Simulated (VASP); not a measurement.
## WC: single point with PBE

The system is WC.

```
W C
1.0
     2.81774    0.00028    0.03986
    -1.40863    2.59006   -0.05751
     0.03890   -0.04235    2.95436
W C
1 1
Direct
  0.00758 0.01350 0.99869
  0.67853 0.33587 0.45019
```

```json
{
  "Program": "VASP 6.6.1",
  "Task": "single point",
  "Functional": "PBE",
  "Potentials or basis": "VASP PAW PBE potentials, release 64 (W_sv, C_h)",
  "Cutoff": "1300 eV",
  "k mesh": "8 × 8 × 7",
  "Occupations": "fermi-dirac, width 0.1 eV",
  "Spin": "no spin polarisation"
}
```

- Pressure: -2.6 GPa
- Largest force: 2.023 eV/Å
- Band gap on the k mesh: zero (bands 9 and 10 overlap by 0.49 eV)

Forces on the atoms (eV/Å):
```
W    0.735 -0.800 -1.707
C   -0.735  0.800  1.707
```

Stress tensor (GPa, compression positive):
```
 23.94  -2.91  -9.70
 -2.91 -11.39  11.44
 -9.70  11.44 -20.23
```

Levels at points of the mesh, in eV from the Fermi level:
| k point | band 6 | band 7 | band 8 | band 9 | band 10 | band 11 | band 12 | band 13 |
| --- | --- | --- | --- | --- | --- | --- | --- | --- |
| (0.00, 0.00, 0.00) | -4.52 | -3.60 | -2.59 | -0.06 | 2.66 | 2.93 | 5.22 | 5.73 |
| (0.50, 0.00, 0.00) | -6.79 | -4.00 | -3.27 | -0.68 | 2.07 | 4.22 | 5.27 | 5.82 |
| (0.00, 0.50, 0.00) | -6.90 | -4.20 | -3.20 | -0.29 | 2.65 | 4.54 | 4.94 | 5.92 |
| (0.50, 0.50, 0.00) | -6.87 | -3.95 | -3.42 | -0.62 | 2.12 | 4.13 | 5.22 | 5.71 |

Wall time 2.8 min on 1 thread of Intel(R) Xeon(R) Platinum 8259CL CPU @ 2.50GHz (Skylake/Cascade Lake), on a shared host, peak memory 0.44 GiB.

Caveat: the stress differs along the axes, from -20 to 24 GPa; spin-orbit coupling is left out, which moves the levels of the heavy elements; forces of over 1 eV/Å act on the atoms, so gaps and moduli don't describe the material at rest.
